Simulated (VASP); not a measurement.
# HfGe (F-43m) in VASP: a series of runs

Runs on HfGe. Level: PBEsol. Tasks: single point, relaxation of cell and atoms.

All numbers are computed with VASP 6.6.1; they aren't measurements. Logs are shortened: lines on timing, memory, paths and dates and some standing lists are left out, and cuts for length are marked.

## (1) The cell of the first run

It takes space group F-43m (No. 216, cubic). The conventional cell has a = 5.402 Å, b = 5.402 Å, c = 5.402 Å, α = 90.00°, β = 90.00°, γ = 90.00°. Hf (site symmetry -43m) has 4 Ge at 2.34 Å within 3.1 Å. Ge (site symmetry -43m) has 4 Hf at 2.34 Å within 3.1 Å.

## (2) Single point, PBEsol

File INCAR:

```
SYSTEM = HfGe
PREC     = Accurate       ! precision mode
ENCUT    = 500            ! plane-wave cutoff, eV
EDIFF    = 1E-6           ! SCF threshold, eV
ISMEAR   = 0              ! smearing method
SIGMA    = 0.01           ! smearing width, eV
LREAL    = .FALSE.        ! projectors in reciprocal space
LASPH    = .TRUE.         ! aspherical terms in the spheres
NELM     = 120            ! most SCF steps
ALGO     = Normal         ! electronic algorithm
ISIF     = 2              ! what is computed and relaxed
LWAVE    = .FALSE.        ! write WAVECAR
LCHARG   = .FALSE.        ! write CHGCAR
GGA      = PS             ! functional
NBANDS   = 19             ! bands
GGA_COMPAT= .FALSE.
```

File KPOINTS:

```
Automatic mesh
0
G
  10 10 10
  0 0 0
```

File POSCAR:

```
HfGe
1.0
    0.0000000000      2.7008290418      2.7008290418
    2.7008290418      0.0000000000      2.7008290418
    2.7008290418      2.7008290418      0.0000000000
Hf Ge
1 1
Direct
    0.0000000000      0.0000000000      0.0000000000
    0.2500000000      0.2500000000      0.2500000000
```

Potentials or basis: VASP PAW PBE potentials, release 64 (Hf_pv, Ge_d).

On the command line:

```sh
$ cat potpaw_PBE.64/Hf_pv/POTCAR potpaw_PBE.64/Ge_d/POTCAR > POTCAR
$ mpirun -np 1 vasp_std > vasp.out
```

OUTCAR:

```text
SYSTEM = HfGe
   PREC = Accurate
   ENCUT = 500
   EDIFF = 1E-6
   ISMEAR = 0
   LREAL = .FALSE.
   LASPH = .TRUE.
   NELM = 120
   ISIF = 2
   GGA = PS

 ion  position               nearest neighbor table
   1  0.000  0.000  0.000-   2 2.34   2 2.34   2 2.34   2 2.34
   2  0.250  0.250  0.250-   1 2.34   1 2.34   1 2.34   1 2.34

  LATTYP: Found a face centered cubic cell.
 ALAT       =     5.4016580836

  Lattice vectors:

 A1 = (   0.0000000000,   2.7008290418,   2.7008290418)
 A2 = (   2.7008290418,   0.0000000000,   2.7008290418)
 A3 = (   2.7008290418,   2.7008290418,   0.0000000000)

Analysis of symmetry for initial positions (statically):
=====================================================================
 Subroutine PRICEL returns:
 Original cell was already a primitive cell.

 Routine SETGRP: Setting up the symmetry group for a
 face centered cubic supercell.

 Subroutine GETGRP returns: Found 24 space group operations
 (whereof 24 operations were pure point group operations)
 out of a pool of 48 trial point group operations.

The static configuration has the point symmetry T_d .

Analysis of symmetry for dynamics (positions and initial velocities):
=====================================================================
 Subroutine PRICEL returns:
 Original cell was already a primitive cell.

 Routine SETGRP: Setting up the symmetry group for a
 face centered cubic supercell.

 Subroutine GETGRP returns: Found 24 space group operations
 (whereof 24 operations were pure point group operations)
 out of a pool of 48 trial point group operations.

The dynamic configuration has the point symmetry T_d .

 Subroutine INISYM returns: Found 24 space group operations
 (whereof 24 operations are pure point group operations),
 and found     1 'primitive' translations

----------------------------------------------------------------------------------------

                                     Primitive cell

  volume of cell :      39.4023

  direct lattice vectors                    reciprocal lattice vectors
     0.000000000  2.700829042  2.700829042    -0.185128341  0.185128341  0.185128341
     2.700829042  0.000000000  2.700829042     0.185128341 -0.185128341  0.185128341
     2.700829042  2.700829042  0.000000000     0.185128341  0.185128341 -0.185128341

  length of vectors
     3.819549061  3.819549061  3.819549061     0.320651693  0.320651693  0.320651693

  position of ions in fractional coordinates (direct lattice)
     0.000000000  0.000000000  0.000000000
     0.250000000  0.250000000  0.250000000

  ion indices of the primitive-cell ions
   primitive index   ion index
                 1           1
                 2           2

----------------------------------------------------------------------------------------

 KPOINTS: Automatic mesh

Automatic generation of k-mesh.
 Grid dimensions read from file:
 generate k-points for:   10   10   10

 Generating k-lattice:

  Cartesian coordinates                     Fractional coordinates (reciprocal lattice)
    -0.018512834  0.018512834  0.018512834     0.100000000  0.000000000  0.000000000
     0.018512834 -0.018512834  0.018512834     0.000000000  0.100000000  0.000000000
     0.018512834  0.018512834 -0.018512834     0.000000000  0.000000000  0.100000000

  Length of vectors
     0.032065169  0.032065169  0.032065169

  Shift w.r.t. Gamma in fractional coordinates (k-lattice)
     0.000000000  0.000000000  0.000000000

 Subroutine IBZKPT returns following result:
 ===========================================

 Found     47 irreducible k-points:

 Following reciprocal coordinates:
            Coordinates               Weight
  0.000000  0.000000  0.000000      1.000000
  0.100000  0.000000  0.000000      8.000000
  0.200000  0.000000  0.000000      8.000000
  0.300000  0.000000  0.000000      8.000000
  0.400000  0.000000  0.000000      8.000000
  0.500000  0.000000  0.000000      4.000000
[... 16 lines left out ...]
  0.300000  0.300000  0.000000      6.000000
  0.400000  0.300000  0.000000     24.000000
 [... further k-points ...]
   k-points           NKPTS =     47   k-points in BZ     NKDIM =     47   number of bands    NBANDS=     19
   number of dos      NEDOS =    301   number of ions     NIONS =      2
   total plane-waves  NPLWV =  21952
   dimension x,y,z NGX =    28 NGY =   28 NGZ =   28
   dimension x,y,z NGXF=    56 NGYF=   56 NGZF=   56
   ions per type =               1   1
   NGX,Y,Z   is equivalent  to a cutoff of  12.19, 12.19, 12.19 a.u.
   NGXF,Y,Z  is equivalent  to a cutoff of  24.37, 24.37, 24.37 a.u.
 SYSTEM =  HfGe
   PREC   = accura    normal or accurate (medium, high low for compatibility)
   ISTART =      0    job   : 0-new  1-cont  2-samecut
   ICHARG =      2    charge: 1-file 2-atom 10-const
   ISPIN  =      1    spin polarized calculation?
   LNONCOLLINEAR =      F non collinear calculations
   LSORBIT =      F    spin-orbit coupling
   LASPH  =      T    aspherical Exc in radial PAW
   ENCUT  =  500.0 eV  36.75 Ry    6.06 a.u.   6.96  6.96  6.96*2*pi/ulx,y,z
   NELM   =    120;   NELMIN=  2; NELMDL= -5     # of ELM steps
   EDIFF  = 0.1E-05   stopping-criterion for ELM
   LREAL  =      F    real-space projection
   EDIFFG = 0.1E-04   stopping-criterion for IOM
   NSW    =      0    number of steps for IOM
   IBRION =     -1    ionic relax: 0-MD 1-quasi-New 2-CG
   NFREE  =      0    steps in history (QN), initial steepest desc. (CG)
   ISIF   =      2    stress and relaxation
   ISYM   =      2    0-nonsym 1-usesym 2-fastsym
   POTIM  = 0.5000    time-step for ionic-motion
   TEBEG  =    0.0;   TEEND  =   0.0 temperature during run
   PSTRESS=    0.0 pullay stress
   NELECT =      24.0000    total number of electrons
   NUPDOWN=      -1.0000    fix difference up-down
   EMIN   =  10.00;   EMAX   =-10.00  energy-range for DOS
   EFERMI =   0.00;   METHOD = LEGACY
   ISMEAR =     0;   SIGMA  =   0.01  broadening in eV -4-tet -1-fermi 0-gaus
   EFERMI_NEDOS =   21; number of points for ismear=-14 and -15
   IALGO  =     38    algorithm
   IMIX   =      4    mixing-type and parameters
     AMIX     =   0.40;   BMIX     =  1.00
     AMIX_MAG =   1.60;   BMIX_MAG =  1.00
  volume/ion in A,a.u.               =      19.70       132.95
  Fermi-wavevector in a.u.,A,eV,Ry     =   1.387729  2.622428 26.202006  1.925793
  Thomas-Fermi vector in A             =   2.511923
   LORBIT       =      0    0 simple, 1 ext, 2 COOP (PROOUT), +10 PAW based schemes
   GGA     = PS    functional components
   LHFCALC =     F    Hartree Fock is set to
   AEXX    =    0.0000 exact exchange contribution
   IVDW    =     0    specifies the selected vdW correction
   LEPSILON=     F    determine dielectric tensor
   LRPA    =     F    only Hartree local field effects (RPA)
 non-spin polarized calculation
 Gauss-broadening in eV      SIGMA  =   0.01
  energy-cutoff  :      500.00
  volume of cell :       39.40
 maximum number of plane-waves:      1012
   NGX = 13   NGY = 13   NGZ = 13

 number of electron      23.9999987 magnetization

 Free energy of the ion-electron system (eV)
  ---------------------------------------------------
  ext. energy  EPLUGINS =         0.00000000
  ---------------------------------------------------
  free energy    TOTEN  =       -13.13213439 eV

  energy without entropy =      -13.13205620  energy(sigma->0) =      -13.13209530

 E-fermi :   5.0487     XC(G=0): -11.3072

 val. band max:        5.0352522330   @ k =   0.3000   0.3000   0.0000
 cond. band min:       5.0565832607   @ k =   0.5000   0.4000   0.0000
 fundamental gap:      0.0213310277
 Fermi energy:         5.0486906355

 k-point     1 :       0.0000    0.0000    0.0000
  band No.  band energies     occupation
      1     -25.2882      2.00000
      2     -25.2882      2.00000
      3     -25.2882      2.00000
      4     -18.4638      2.00000
      5     -18.4638      2.00000
      6     -18.4110      2.00000
[... 11 lines left out ...]
     18      13.7493      0.00000
     19      17.6044      0.00000

 k-point     2 :       0.1000    0.0000    0.0000
  band No.  band energies     occupation
      1     -25.3003      2.00000
      2     -25.2892      2.00000
      3     -25.2892      2.00000
      4     -18.4646      2.00000
      5     -18.4646      2.00000
      6     -18.4204      2.00000
[... 11 lines left out ...]
     18      14.1023      0.00000
     19      16.1753      0.00000

 k-point     3 :       0.2000    0.0000    0.0000
  band No.  band energies     occupation
      1     -25.3319      2.00000
      2     -25.2921      2.00000
      3     -25.2921      2.00000
      4     -18.4664      2.00000
      5     -18.4664      2.00000
      6     -18.4446      2.00000
[... 11 lines left out ...]
     18      14.5380      0.00000
     19      14.5380      0.00000

 k-point     4 :       0.3000    0.0000    0.0000
  band No.  band energies     occupation
      1     -25.3703      2.00000
      2     -25.2955      2.00000
      3     -25.2955      2.00000
      4     -18.4742      2.00000
      5     -18.4675      2.00000
      6     -18.4675      2.00000
[... 11 lines left out ...]
     18      13.4314      0.00000
     19      15.0079      0.00000

 k-point     5 :       0.4000    0.0000    0.0000
  band No.  band energies     occupation
      1     -25.4011      2.00000
      2     -25.2983      2.00000
      3     -25.2983      2.00000
      4     -18.4979      2.00000
      5     -18.4674      2.00000
      6     -18.4674      2.00000
[... 11 lines left out ...]
     18      12.0014      0.00000
     19      17.1591      0.00000
[... 334 lines left out ...]
      2     -25.3300      2.00000
      3     -25.2994      2.00000
      4     -18.4916      2.00000
      5     -18.4746      2.00000
      6     -18.4731      2.00000
[... 11 lines left out ...]
     18      13.1559      0.00000
     19      15.4595      0.00000

 k-point    22 :      -0.2000    0.2000    0.0000
  band No.  band energies     occupation
      1     -25.3643      2.00000
      2     -25.3179      2.00000
      3     -25.2949      2.00000
      4     -18.4742      2.00000
      5     -18.4740      2.00000
      6     -18.4654      2.00000
[... 11 lines left out ...]
     18      13.7599      0.00000
     19      14.4590      0.00000

 k-point    23 :       0.3000    0.3000    0.0000
  band No.  band energies     occupation
      1     -25.3741      2.00000
      2     -25.3092      2.00000
      3     -25.3092      2.00000
      4     -18.4941      2.00000
      5     -18.4558      2.00000
      6     -18.4462      2.00000
[... 11 lines left out ...]
     18      14.2072      0.00000
     19      15.2504      0.00000

 k-point    24 :       0.4000    0.3000    0.0000
  band No.  band energies     occupation
      1     -25.3909      2.00000
      2     -25.3173      2.00000
      3     -25.3128      2.00000
      4     -18.5003      2.00000
      5     -18.4644      2.00000
      6     -18.4592      2.00000
[... 11 lines left out ...]
     18      14.8402      0.00000
     19      15.9676      0.00000

 [... further k-points ...]
[... 5 lines left out ...]
  --------------------------------------------------------------------------------------
  -------------------------------------------------------------------------------------
  Total        9.9782442      9.9782442      9.9782442      0.0000000     -0.0000000     -0.0000000
  in kB      405.7358954    405.7358954    405.7358954      0.0000000     -0.0000000     -0.0000000
  external PRESSURE =     405.7358954 kB  Pullay stress =       0.0000000 kB

 VOLUME and BASIS-vectors are now :
 -----------------------------------------------------------------------------
  energy-cutoff  :      500.00
  volume of cell :       39.40
      direct lattice vectors                 reciprocal lattice vectors
     0.000000000  2.700829042  2.700829042    -0.185128341  0.185128341  0.185128341
     2.700829042  0.000000000  2.700829042     0.185128341 -0.185128341  0.185128341
     2.700829042  2.700829042  0.000000000     0.185128341  0.185128341 -0.185128341

 POSITION                                       TOTAL-FORCE (eV/Angst)
 -----------------------------------------------------------------------------------
      0.00000      0.00000      0.00000         0.000000      0.000000      0.000000
      1.35041      1.35041      1.35041        -0.000000     -0.000000     -0.000000
 -----------------------------------------------------------------------------------
    total drift:                                0.000000      0.000000      0.000000

  FREE ENERGIE OF THE ION-ELECTRON SYSTEM (eV)
  ---------------------------------------------------
  free  energy   TOTEN  =       -13.1321343899 eV

  energy  without entropy=      -13.1320562001  energy(sigma->0) =      -13.13209530
```

Wall time 26 s (1 thread of Intel Xeon 8481C, shared host); peak memory 0.18 GiB.

What came out:

- Free energy: -13.1321 eV
- Pressure: 40.6 GPa
- Band gap on the k mesh: zero (bands 12 and 13 overlap by 0.44 eV)

Caveat: the cell stands under pressure; the PAW data sets were made with another functional, which shifts forces and pressure a little; spin-orbit coupling is left out, which moves the levels of the heavy elements.

## (3) Single point, PBEsol

This run uses another cell than the first one, of 27.28 Å³/atom.

File INCAR:

```
ALGO = Normal
EDIFF = 1E-6
ENCUT = 500
GGA = PS
GGA_COMPAT = False
ISIF = 2
ISMEAR = 0
LASPH = True
LCHARG = False
LREAL = False
LWAVE = False
NBANDS = 19
NELM = 120
PREC = Accurate
SIGMA = 0.01
```

File KPOINTS:

```
k-points
0
Gamma
  10 10 10
```

File POSCAR:

```
HfGe
1.0
    0.0000000000      3.0104955685      3.0104955685
    3.0104955685      0.0000000000      3.0104955685
    3.0104955685      3.0104955685      0.0000000000
Hf Ge
1 1
Direct
    0.0000000000      0.0000000000      0.0000000000
    0.2500000000      0.2500000000      0.2500000000
```

Potentials or basis: VASP PAW PBE potentials, release 64 (Hf_pv, Ge_d).

On the command line:

```sh
$ cat potpaw_PBE.64/Hf_pv/POTCAR potpaw_PBE.64/Ge_d/POTCAR > POTCAR
$ mpirun -np 1 vasp_std > vasp.out
```

Wall time 28 s (1 thread of Intel Xeon (Emerald Rapids), shared host); peak memory 0.2 GiB.

It converged, with:

```
Free energy            : -14.6141 eV
Pressure               : -0.3 GPa
Band gap on the k mesh : 0.08 eV
```

Levels at points of the mesh, in eV from the valence-band top:
```csv
k point,band 10,band 11,band 12,band 13,band 14,band 15
"(0.00, 0.00, 0.00)",-1.33,-1.33,-1.33,1.77,1.77,3.41
"(0.50, 0.00, 0.00)",-2.92,-0.97,-0.97,1.96,2.22,2.22
"(0.50, 0.50, 0.00)",-3.32,0.00,0.00,0.08,1.69,2.61
```

Caveat: the PAW data sets were made with another functional, which shifts forces and pressure a little; spin-orbit coupling is left out, which moves the levels of the heavy elements. A k mesh can miss the band edges.

## (4) Relaxation of cell and atoms, PBEsol

This run uses another cell than the first one, of 27.28 Å³/atom.

File INCAR:

```
SYSTEM = HfGe
PREC = Accurate
ENCUT = 500
EDIFF = 1E-7
ISMEAR = 0
SIGMA = 0.01
LREAL = .FALSE.
LASPH = .TRUE.
NELM = 120
ALGO = Normal
ISIF = 3
LWAVE = .FALSE.
LCHARG = .FALSE.
GGA = PS
IBRION = 2
NSW = 100
EDIFFG = -0.005
GGA_COMPAT = .FALSE.
NELMIN = 4
```

File KPOINTS:

```
Automatic mesh
0
G
  10 10 10
  0 0 0
```

POSCAR is that of step 3.

On the command line:

```sh
$ cat potpaw_PBE.64/Hf_pv/POTCAR potpaw_PBE.64/Ge_d/POTCAR > POTCAR
$ mpirun -np 1 vasp_std > vasp.out
```

It took 50 s on 1 thread of Intel Xeon 8481C, shared host; peak memory 0.21 GiB.

Results (log left out):

```yaml
Free_energy: -14.6143 eV
Relaxed_volume: 27.17 Å³/atom
Relaxed_cell: a = 4.251 Å, b = 4.251 Å, c = 4.251 Å, α = 60.00°, β = 60.00°, γ = 60.00°
Space_group_after_relaxing_to_0.1_Å: F-43m (No. 216)
Energy_gained_by_relaxing: 0.1 meV/atom
Ionic_steps: 3
Pressure_after_relaxing: 0.0 GPa
Band_gap_on_the_k_mesh: 0.07 eV
```

The path:
| step | energy change (eV) | largest force (eV/Å) | pressure (GPa) | volume (Å³) |
| --- | --- | --- | --- | --- |
| 1 | 0.0000 | 0.0000 | -0.30 | 54.57 |
| 2 | -0.0001 | 0.0000 | 0.23 | 54.16 |
| 3 | -0.0002 | 0.0000 | 0.00 | 54.33 |

Final structure:
```
Hf Ge
1.0
     0.00000    3.00616    3.00616
     3.00616    0.00000    3.00616
     3.00616    3.00616    0.00000
Hf Ge
1 1
Direct
  0.00000 0.00000 0.00000
  0.25000 0.25000 0.25000
```

Levels at points of the mesh, in eV from the valence-band top:
```
           k point  band 10  band 11  band 12  band 13  band 14  band 15
(0.00, 0.00, 0.00)    -1.34    -1.34    -1.34     1.78     1.78     3.42
(0.50, 0.00, 0.00)    -2.93    -0.97    -0.97     1.96     2.23     2.23
(0.50, 0.50, 0.00)    -3.33     0.00     0.00     0.07     1.70     2.61
```

Caveat: the PAW data sets were made with another functional, which shifts forces and pressure a little; spin-orbit coupling is left out, which moves the levels of the heavy elements.

## (5) Single point, PBEsol

This run uses another cell than the first one, of 27.29 Å³/atom.

File INCAR:

```
SYSTEM = HfGe
PREC     = Accurate       ! precision mode
ENCUT    = 500            ! plane-wave cutoff, eV
EDIFF    = 1E-6           ! SCF threshold, eV
ISMEAR   = 0              ! smearing method
SIGMA    = 0.01           ! smearing width, eV
LREAL    = .FALSE.        ! projectors in reciprocal space
LASPH    = .TRUE.         ! aspherical terms in the spheres
NELM     = 120            ! most SCF steps
ALGO     = Normal         ! electronic algorithm
ISIF     = 2              ! what is computed and relaxed
LWAVE    = .FALSE.        ! write WAVECAR
LCHARG   = .FALSE.        ! write CHGCAR
GGA      = PS             ! functional
NBANDS   = 19             ! bands
GGA_COMPAT= .FALSE.
```

KPOINTS is that of step 4.

File POSCAR:

```
HfGe
1.0
    0.0000000000      3.0107842679      3.0107842679
    3.0107842679      0.0000000000      3.0107842679
    3.0107842679      3.0107842679      0.0000000000
Hf Ge
1 1
Direct
    0.0000000000      0.0000000000      0.0000000000
    0.2500000000      0.2500000000      0.2500000000
```

On the command line:

```sh
$ cat potpaw_PBE.64/Hf_pv/POTCAR potpaw_PBE.64/Ge_d/POTCAR > POTCAR
$ mpirun -np 1 vasp_std > vasp.out
```

It took 37 s on 1 thread of Intel Xeon 8481C, shared host; peak memory 0.2 GiB.

It converged, with:

```
Free energy            : -14.6141 eV
Pressure               : -0.3 GPa
Band gap on the k mesh : 0.08 eV
```

Levels at points of the mesh, in eV from the valence-band top:
| k point | band 9 | band 10 | band 11 | band 12 | band 13 | band 14 | band 15 | band 16 |
| --- | --- | --- | --- | --- | --- | --- | --- | --- |
| (0.00, 0.00, 0.00) | -9.00 | -1.33 | -1.33 | -1.33 | 1.77 | 1.77 | 3.41 | 7.43 |
| (0.50, 0.00, 0.00) | -7.67 | -2.92 | -0.97 | -0.97 | 1.96 | 2.22 | 2.22 | 4.79 |
| (0.50, 0.50, 0.00) | -7.16 | -3.31 | 0.00 | 0.00 | 0.08 | 1.69 | 2.61 | 3.02 |

Caveat: the PAW data sets were made with another functional, which shifts forces and pressure a little; spin-orbit coupling is left out, which moves the levels of the heavy elements. A k mesh can miss the band edges.

## (6) Summary

```csv
task,cell,gap on the mesh (eV),pressure (GPa)
single point,"a = 3.820 Å, angles 60.0°, 2 atoms",none,40.6
single point,"a = 4.257 Å, angles 60.0°, 2 atoms",0.08,-0.3
relaxation of cell and atoms,"relaxed from a = 4.257 Å, angles 60.0°, 2 atoms",0.07,0.0
single point,"a = 4.258 Å, angles 60.0°, 2 atoms",0.08,-0.3
```

Alike in all rows: level PBEsol; potentials or basis VASP PAW PBE potentials, release 64 (Hf_pv, Ge_d); no spin polarisation; k mesh 10 × 10 × 10; cutoff (eV) 500; smearing gaussian 0.01 eV.

Caveats: the PAW data sets were made with another functional, which shifts forces and pressure a little; spin-orbit coupling is left out, which moves the levels of the heavy elements; the cell stands under pressure (at least some runs).

Total energies depend on the potentials used, so only differences within one code and one set of settings carry meaning.

The gap in the log of VASP goes by the Fermi energy; the results here count the filled bands.